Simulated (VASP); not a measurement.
Runs of VASP 6.6.1 on Lu. The structure is that of space group P6_3/mmc (No. 194), or close to it. The cells are those of the table. 

| cell | gap on the mesh (eV) | pressure (GPa) |
| --- | --- | --- |
| a = 2.954, b = 2.954, c = 4.823 Å, angles 90.0, 90.0, 120.0°, 2 atoms | none | (a) |
| a = 3.493, b = 3.493, c = 5.447 Å, angles 90.0, 90.0, 120.0°, 2 atoms | none | 0.4 |
| a = 3.075, b = 3.075, c = 4.928 Å, angles 90.0, 90.0, 120.0°, 2 atoms | none | 31.0 |
| a = 3.270, b = 3.270, c = 5.040 Å, angles 90.0, 90.0, 120.0°, 2 atoms | none | 15.5 |

Alike in all rows: task single point; level r2SCAN; potentials or basis VASP PAW PBE potentials, release 64 (Lu); no spin polarisation; k mesh 7 × 7 × 4; cutoff (eV) 520; smearing methfessel-paxton 0.05 eV.

Q: Fill in the values left out.

A: (a) 46.4.

Caveats: the PAW data sets were made with another functional, which shifts forces and pressure a little; spin-orbit coupling is left out, which moves the levels of the heavy elements; the cell stands under pressure (at least some runs).

A k mesh can miss the band edges, and the runs leave out spin-orbit coupling on Lu.

A gap of «none» marks levels without a gap at the run's occupations.

Cost: 4 timed runs behind this (r2SCAN single point; inputs of 2 atoms) took 3.4 to 5.9 min of wall time each, on one MPI rank of virtual AMD Turin. Launch command: `mpirun -np 1 vasp_std > vasp.out`. The hosts were shared with other jobs.
